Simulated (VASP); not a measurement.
# BeGa35HN36 (a cell with a defect) in VASP: single point with PBE

Aim: the single point of BeGa35HN36 (a cell with a defect) with PBE.

Program: VASP 6.6.1. These are calculated values, not measurements. Logs are shortened: lines on timing, memory, paths and dates and some standing lists are left out, and cuts for length are marked.

## 1. The cell of the first run

The cell holds a defect, 73 atoms: a = 9.656 Å, b = 9.656 Å, c = 10.487 Å, α = 90.00°, β = 90.00°, γ = 120.00°.

## 2. Single point, PBE

Input file INCAR:

```
PREC = Accurate ; ENCUT = 520
EDIFF = 1E-6 ; ISMEAR = 0
SIGMA = 0.01 ; LREAL = Auto
LASPH = True ; NELM = 120
ALGO = Normal ; ISIF = 2
LWAVE = False ; LCHARG = False
GGA = PE ; NBANDS = 361
GGA_COMPAT = False
```

Input file KPOINTS:

```
Automatic mesh
0
Gamma
  1 1 1
  0.25 0.25 0.25
```

Input file POSCAR:

```
BeGa35HN36
1.0
    9.6558640382      0.0000000010      0.0000000000
   -4.8279320182      8.3622235510      0.0000000000
    0.0000000000      0.0000000000     10.4870679900
Ga N Be H
35 36 1 1
Direct
    0.2240575326      0.1122524813      0.2493457646
    0.1085633016      0.2110807037      0.5046599165
    0.2257648251      0.1116820473      0.7512967193
    0.1126495633      0.2232611858      0.9972566309
    0.2263616983      0.4461688462      0.2404779725
    0.1089259089      0.5645746314      0.5045338523
    0.2306402920      0.4484914641      0.7436667934
    0.1127231823      0.5568537669      0.9972686168
    0.2240613344      0.7780564319      0.2493494884
    0.1131652383      0.8902517797      0.5003417886
    0.2257789892      0.7804393731      0.7512868864
    0.1126700888      0.8900541517      1.0007012935
    0.5568889426      0.1116110126      0.2514495181
    0.4468554440      0.2290254443      0.5009548761
    0.5574883638      0.1119709804      0.7508306978
    0.4469955468      0.2248137769      1.0012486819
    0.5557107165      0.4472807225      0.2558188119
    0.5567508574      0.4467401119      0.7476533507
    0.4465808456      0.5570141858      0.9983698957
    0.5554364431      0.7746301189      0.2559099216
    0.4467447377      0.8852153637      0.5009655515
    0.5566264979      0.7764028306      0.7476831776
    0.4469693348      0.8896584271      1.0012345200
    0.8890443976      0.1092624656      0.2491634338
    0.7759336845      0.2217275112      0.5009622746
    0.8901631361      0.1114230797      0.7506725203
    0.7791901644      0.2233331878      1.0007005350
    0.8892134421      0.4460968395      0.2492462089
    0.7751740540      0.5567069368      0.5003353849
    0.8903441610      0.4450649042      0.7506108293
    0.7781384285      0.5565286208      1.0003960336
    0.8905649460      0.7784213758      0.2505430981
    0.7749430415      0.8858175858      0.5002524080
    0.8911383801      0.7787356214      0.7505406604
    0.7780417579      0.8889530057      1.0004439703
    0.2245436957      0.1116961156      0.4380692056
    0.1117080708      0.2212656028      0.1855647185
    0.2246695685      0.1121268845      0.9390030586
    0.1137123220      0.2224120738      0.6897911755
    0.1735231739      0.4198011481      0.4246721408
    0.1119237081      0.5566329021      0.1856220349
    0.2250985267      0.4462247192      0.9344198196
    0.1139302546      0.5577047406      0.6897807975
    0.2245353841      0.7802096876      0.4380722325
    0.1129504105      0.8896006061      0.1889019337
    0.2246867606      0.7799838741      0.9389877134
    0.1135518665      0.8899477050      0.6887777920
    0.5544424292      0.1108800945      0.4397723765
    0.4472542292      0.2249934470      0.1904855339
    0.5568968047      0.1121930529      0.9397095279
    0.4469838053      0.2233128417      0.6890653488
    0.5495830300      0.4548637946      0.4443411306
    0.4465885537      0.5564140245      0.1866939366
    0.5568707688      0.4458789271      0.9369063464
    0.4507019741      0.5586523940      0.6751562368
    0.5490344612      0.7619462813      0.4443431559
    0.4471803911      0.8886305746      0.1904142879
    0.5568209816      0.7784014143      0.9368864504
    0.4469732911      0.8901273543      0.6891038418
    0.8853892547      0.1073533116      0.4387557501
    0.7794187412      0.2228712847      0.1892720457
    0.8895437593      0.1115527847      0.9386619643
    0.7799090837      0.2230999551      0.6890445627
    0.8855963334      0.4457799635      0.4390173168
    0.7772380188      0.5560211496      0.1892882952
    0.8896422900      0.4453965369      0.9386276719
    0.7805689638      0.5568362838      0.6888438087
    0.8910618348      0.7793492916      0.4388496084
    0.7769979946      0.8872373079      0.1892946075
    0.8905439116      0.7789959879      0.9391005983
    0.7804312826      0.8898894807      0.6887567797
    0.4927994766      0.5801938271      0.5141791740
    0.0559355198      0.3611260452      0.3927813666
```

Potentials or basis: VASP PAW PBE potentials, release 64 (Ga_d, N, Be, H).

Launch:

```sh
$ cat potpaw_PBE.64/Ga_d/POTCAR potpaw_PBE.64/N/POTCAR potpaw_PBE.64/Be/POTCAR potpaw_PBE.64/H/POTCAR > POTCAR
$ mpirun -np 1 vasp_std > vasp.out
```

OUTCAR:

```text
PREC = Accurate
   ENCUT = 520
   EDIFF = 1E-6
   ISMEAR = 0
   LREAL = Auto
   LASPH = True
   NELM = 120
   ISIF = 2
   GGA = PE

 ion  position               nearest neighbor table
   1  0.224  0.112  0.249-  49 1.97  45 1.97  37 1.97  36 1.98
   2  0.109  0.211  0.505-  36 1.93  39 1.94  40 1.97  60 1.99
   3  0.226  0.112  0.751-  51 1.96  47 1.97  38 1.97  39 1.97
   4  0.113  0.223  0.997-  38 1.96  62 1.96  37 1.97  42 1.98
   5  0.226  0.446  0.240-  53 1.93  41 1.97  37 1.97  40 1.98
   6  0.109  0.565  0.505-  44 1.93  43 1.95  40 1.98  64 1.99
[... 63 lines left out ...]
  70  0.891  0.779  0.939-  12 1.97  31 1.97  35 1.97  34 1.98
  71  0.780  0.890  0.689-  26 1.96  34 1.97  22 1.97  33 1.98
  72  0.493  0.580  0.514-  56 1.72  52 1.72  55 1.72
  73  0.056  0.361  0.393-  40 1.04

  LATTYP: Found a hexagonal cell.
 ALAT       =     9.6558640382
 C/A-ratio  =     1.0860828144

  Lattice vectors:

 A1 = (   9.6558640382,   0.0000000010,   0.0000000000)
 A2 = (  -4.8279320182,   8.3622235510,   0.0000000000)
 A3 = (   0.0000000000,   0.0000000000,  10.4870679900)

Analysis of symmetry for initial positions (statically):
=====================================================================
 Subroutine PRICEL returns:
 Original cell was already a primitive cell.

 Routine SETGRP: Setting up the symmetry group for a
 hexagonal supercell.

 Subroutine GETGRP returns: Found  1 space group operations
 (whereof  1 operations were pure point group operations)
 out of a pool of 24 trial point group operations.

The static configuration has the point symmetry C_1 .

Analysis of symmetry for dynamics (positions and initial velocities):
=====================================================================
 Subroutine PRICEL returns:
 Original cell was already a primitive cell.

 Routine SETGRP: Setting up the symmetry group for a
 hexagonal supercell.

 Subroutine GETGRP returns: Found  1 space group operations
 (whereof  1 operations were pure point group operations)
 out of a pool of 24 trial point group operations.

The dynamic configuration has the point symmetry C_1 .

 Subroutine INISYM returns: Found  1 space group operations
 (whereof  1 operations are pure point group operations),
 and found     1 'primitive' translations

----------------------------------------------------------------------------------------

                                     Primitive cell

  volume of cell :     846.7730

  direct lattice vectors                    reciprocal lattice vectors
     9.655864038  0.000000001  0.000000000     0.103564010  0.059792709  0.000000000
    -4.827932018  8.362223551  0.000000000    -0.000000000  0.119585418  0.000000000
     0.000000000  0.000000000 10.487067990     0.000000000  0.000000000  0.095355537

  length of vectors
     9.655864038  9.655864036 10.487067990     0.119585418  0.119585418  0.095355537

  position of ions in fractional coordinates (direct lattice)
     0.224057533  0.112252481  0.249345765
     0.108563302  0.211080704  0.504659917
     0.225764825  0.111682047  0.751296719
     0.112649563  0.223261186  0.997256631
     0.226361698  0.446168846  0.240477973
     0.108925909  0.564574631  0.504533852
[... 65 lines left out ...]
     0.492799477  0.580193827  0.514179174
     0.055935520  0.361126045  0.392781367

  ion indices of the primitive-cell ions
   primitive index   ion index
                 1           1
                 2           2
                 3           3
                 4           4
                 5           5
                 6           6
[... 65 lines left out ...]
                72          72
                73          73

----------------------------------------------------------------------------------------

 KPOINTS: Automatic mesh

Automatic generation of k-mesh.
 Grid dimensions read from file:
 generate k-points for:    1    1    1

 Generating k-lattice:

  Cartesian coordinates                     Fractional coordinates (reciprocal lattice)
     0.103564010  0.059792709  0.000000000     1.000000000  0.000000000  0.000000000
    -0.000000000  0.119585418  0.000000000     0.000000000  1.000000000  0.000000000
     0.000000000  0.000000000  0.095355537     0.000000000  0.000000000  1.000000000

  Length of vectors
     0.119585418  0.119585418  0.095355537

  Shift w.r.t. Gamma in fractional coordinates (k-lattice)
     0.250000000  0.250000000  0.250000000

 Subroutine IBZKPT returns following result:
 ===========================================

 Found      6 irreducible k-points:

 Following reciprocal coordinates:
            Coordinates               Weight
  0.250000  0.250000  0.250000      2.000000
 -0.250000  0.500000  0.250000      2.000000
  0.500000  0.250000  0.250000      2.000000
 -0.250000 -0.250000  0.250000      2.000000
  0.250000  0.500000  0.250000      2.000000
  0.500000 -0.250000  0.250000      2.000000
   k-points           NKPTS =      6   k-points in BZ     NKDIM =      6   number of bands    NBANDS=    361
   number of dos      NEDOS =    301   number of ions     NIONS =     73
   total plane-waves  NPLWV = 414720
   dimension x,y,z NGX =    72 NGY =   72 NGZ =   80
   dimension x,y,z NGXF=   144 NGYF=  144 NGZF=  160
   ions per type =              35  36   1   1
   NGX,Y,Z   is equivalent  to a cutoff of  12.40, 12.40, 12.68 a.u.
   NGXF,Y,Z  is equivalent  to a cutoff of  24.79, 24.79, 25.36 a.u.
 SYSTEM =  unknown system
   PREC   = accura    normal or accurate (medium, high low for compatibility)
   ISTART =      0    job   : 0-new  1-cont  2-samecut
   ICHARG =      2    charge: 1-file 2-atom 10-const
   ISPIN  =      1    spin polarized calculation?
   LNONCOLLINEAR =      F non collinear calculations
   LSORBIT =      F    spin-orbit coupling
   LASPH  =      T    aspherical Exc in radial PAW
   ENCUT  =  520.0 eV  38.22 Ry    6.18 a.u.  17.95 17.95 19.50*2*pi/ulx,y,z
   NELM   =    120;   NELMIN=  2; NELMDL= -5     # of ELM steps
   EDIFF  = 0.1E-05   stopping-criterion for ELM
   LREAL  =      T    real-space projection
   EDIFFG = 0.1E-04   stopping-criterion for IOM
   NSW    =      0    number of steps for IOM
   IBRION =     -1    ionic relax: 0-MD 1-quasi-New 2-CG
   NFREE  =      0    steps in history (QN), initial steepest desc. (CG)
   ISIF   =      2    stress and relaxation
   ISYM   =      2    0-nonsym 1-usesym 2-fastsym
   POTIM  = 0.5000    time-step for ionic-motion
   TEBEG  =    0.0;   TEEND  =   0.0 temperature during run
   PSTRESS=    0.0 pullay stress
   NELECT =     638.0000    total number of electrons
   NUPDOWN=      -1.0000    fix difference up-down
   EMIN   =  10.00;   EMAX   =-10.00  energy-range for DOS
   EFERMI =   0.00;   METHOD = LEGACY
   ISMEAR =     0;   SIGMA  =   0.01  broadening in eV -4-tet -1-fermi 0-gaus
   EFERMI_NEDOS =   21; number of points for ismear=-14 and -15
   IALGO  =     38    algorithm
   IMIX   =      4    mixing-type and parameters
     AMIX     =   0.40;   BMIX     =  1.00
     AMIX_MAG =   1.60;   BMIX_MAG =  1.00
  volume/ion in A,a.u.               =      11.60        78.28
  Fermi-wavevector in a.u.,A,eV,Ry     =   1.489679  2.815085 30.193285  2.219144
  Thomas-Fermi vector in A             =   2.602557
   LORBIT       =      0    0 simple, 1 ext, 2 COOP (PROOUT), +10 PAW based schemes
   GGA     = PE    functional components
   LHFCALC =     F    Hartree Fock is set to
   AEXX    =    0.0000 exact exchange contribution
   IVDW    =     0    specifies the selected vdW correction
   LEPSILON=     F    determine dielectric tensor
   LRPA    =     F    only Hartree local field effects (RPA)
 non-spin polarized calculation
 Gauss-broadening in eV      SIGMA  =   0.01
  energy-cutoff  :      520.00
  volume of cell :      846.77
 maximum number of plane-waves:     22813
   NGX = 35   NGY = 35   NGZ = 39

 number of electron     637.9999845 magnetization

 Free energy of the ion-electron system (eV)
  ---------------------------------------------------
  ext. energy  EPLUGINS =         0.00000000
  ---------------------------------------------------
  free energy    TOTEN  =      -443.61706573 eV

  energy without entropy =     -443.61706573  energy(sigma->0) =     -443.61706573

 E-fermi :   4.6992     XC(G=0): -11.4655

 val. band max:        4.6110298911   @ k =  -0.2500  -0.2500   0.2500
 cond. band min:       8.1156415942   @ k =   0.5000  -0.2500   0.2500
 fundamental gap:      3.5046117031
 Fermi energy:         4.6992121860

 k-point     1 :       0.2500    0.2500    0.2500
  band No.  band energies     occupation
      1     -11.3250      2.00000
      2     -10.5483      2.00000
      3     -10.4052      2.00000
      4     -10.3715      2.00000
      5     -10.2894      2.00000
      6     -10.1979      2.00000
[... 1993 lines left out ...]
    330       9.9027      0.00000
    331       9.9844      0.00000
 [bands above 331 left out]

------------------------ aborting loop because EDIFF is reached ----------------------------------------

  FORCE on cell =-STRESS in cart. coord.  units (eV):
  Direction    XX          YY          ZZ          XY          YZ          ZX
  --------------------------------------------------------------------------------------
  -------------------------------------------------------------------------------------
  Total       -1.8688688     -3.2021857     -0.6237598      0.8667090      0.6836160      1.2122469
  in kB       -3.5360826     -6.0588485     -1.1802145      1.6398983      1.2934684      2.2936898
  external PRESSURE =      -3.5917152 kB  Pullay stress =       0.0000000 kB

 VOLUME and BASIS-vectors are now :
 -----------------------------------------------------------------------------
  energy-cutoff  :      520.00
  volume of cell :      846.77
      direct lattice vectors                 reciprocal lattice vectors
     9.655864038  0.000000001  0.000000000     0.103564010  0.059792709  0.000000000
    -4.827932018  8.362223551  0.000000000    -0.000000000  0.119585418  0.000000000
     0.000000000  0.000000000 10.487067990     0.000000000  0.000000000  0.095355537

 POSITION                                       TOTAL-FORCE (eV/Angst)
 -----------------------------------------------------------------------------------
      1.62152      0.93868      2.61491        -0.012229      0.005043      0.001873
      0.02919      1.76510      5.29240         0.018063     -0.023607      0.002504
      1.64076      0.93391      7.87890        -0.006258      0.002537      0.004214
      0.00984      1.86696     10.45830         0.009437     -0.011559      0.001158
      0.03164      3.73096      2.52191         0.005029      0.003836     -0.008141
     -1.67395      4.72110      5.29108         0.003844      0.002728      0.000456
[... 65 lines left out ...]
      1.95727      4.85171      5.39223        -0.002853     -0.027219      0.008243
     -1.20339      3.01982      4.11912        -0.004169      0.004812     -0.002163
 -----------------------------------------------------------------------------------
    total drift:                                0.006636     -0.004234     -0.007479

  FREE ENERGIE OF THE ION-ELECTRON SYSTEM (eV)
  ---------------------------------------------------
  free  energy   TOTEN  =      -443.6170657262 eV

  energy  without entropy=     -443.6170657262  energy(sigma->0) =     -443.61706573
```

Wall time 79 min (1 thread of Intel Xeon Platinum 8259CL at 2.50GHz (Skylake/Cascade Lake), shared host); peak memory 1.6 GiB.

Results:

```yaml
Free_energy: -443.6171 eV
Pressure: -0.4 GPa
Largest_force: 0.066 eV/Å
Band_gap_on_the_k_mesh: 3.50 eV
```

Forces on the atoms (eV/Å):
```
Ga  -0.012  0.005  0.002
Ga   0.018 -0.024  0.003
Ga  -0.006  0.003  0.004
Ga   0.009 -0.012  0.001
Ga   0.005  0.004 -0.008
Ga   0.004  0.003  0.000
Ga  -0.015 -0.006  0.002
Ga   0.008 -0.007  0.004
Ga  -0.011  0.001  0.001
Ga   0.010 -0.001  0.000
Ga  -0.009  0.007  0.004
Ga   0.009 -0.003 -0.002
Ga  -0.007  0.005  0.006
Ga   0.012 -0.013  0.000
Ga  -0.009  0.003 -0.001
Ga   0.005 -0.008  0.000
Ga  -0.013  0.004  0.010
Ga  -0.006 -0.004  0.001
Ga   0.008 -0.006 -0.002
Ga  -0.005  0.001 -0.006
Ga  -0.004  0.017  0.009
Ga  -0.007  0.016  0.001
Ga   0.008 -0.003 -0.003
Ga  -0.008  0.001 -0.006
Ga  -0.004 -0.007  0.001
Ga  -0.011  0.005 -0.002
Ga   0.009 -0.006  0.001
Ga  -0.011  0.002  0.001
Ga  -0.003 -0.002 -0.001
Ga  -0.010 -0.002  0.000
Ga   0.007 -0.005 -0.002
Ga  -0.009  0.003 -0.005
Ga  -0.006  0.000 -0.008
Ga  -0.006  0.002  0.001
Ga   0.009 -0.007 -0.003
N    0.009 -0.016 -0.002
N   -0.005  0.012 -0.010
N    0.012 -0.005 -0.002
N    0.004  0.009  0.006
N   -0.012  0.065 -0.006
N   -0.013  0.007 -0.006
N    0.008 -0.003  0.002
N   -0.007  0.007 -0.011
N    0.004 -0.025 -0.004
N   -0.006  0.005  0.005
N    0.007 -0.005  0.000
N   -0.008  0.005 -0.002
N    0.009  0.005  0.002
N   -0.011  0.002 -0.002
N    0.012 -0.004  0.001
N   -0.011  0.007  0.003
N   -0.008  0.019 -0.009
N   -0.012  0.004  0.004
N    0.008 -0.001 -0.003
N   -0.003 -0.008 -0.003
N    0.060 -0.020 -0.003
N   -0.004  0.002  0.006
N    0.009 -0.004  0.002
N   -0.009  0.005  0.000
N    0.018 -0.051  0.031
N   -0.008  0.006 -0.002
N    0.010 -0.001 -0.002
N   -0.006  0.008  0.002
N    0.006 -0.007 -0.005
N   -0.007  0.013 -0.005
N    0.011  0.000 -0.002
N   -0.009  0.011 -0.001
N    0.014 -0.009  0.000
N   -0.004  0.014  0.001
N    0.010 -0.005  0.000
N   -0.008  0.013  0.004
Be  -0.003 -0.027  0.008
H   -0.004  0.005 -0.002
```

Levels at points of the mesh, in eV from the valence-band top:
| k point | band 315 | band 316 | band 317 | band 318 | band 319 | band 320 | band 321 | band 322 | band 323 | band 324 |
| --- | --- | --- | --- | --- | --- | --- | --- | --- | --- | --- |
| (0.25, 0.25, 0.25) | -0.31 | -0.25 | -0.24 | -0.04 | 0.00 | 3.51 | 4.24 | 4.28 | 4.58 | 4.62 |
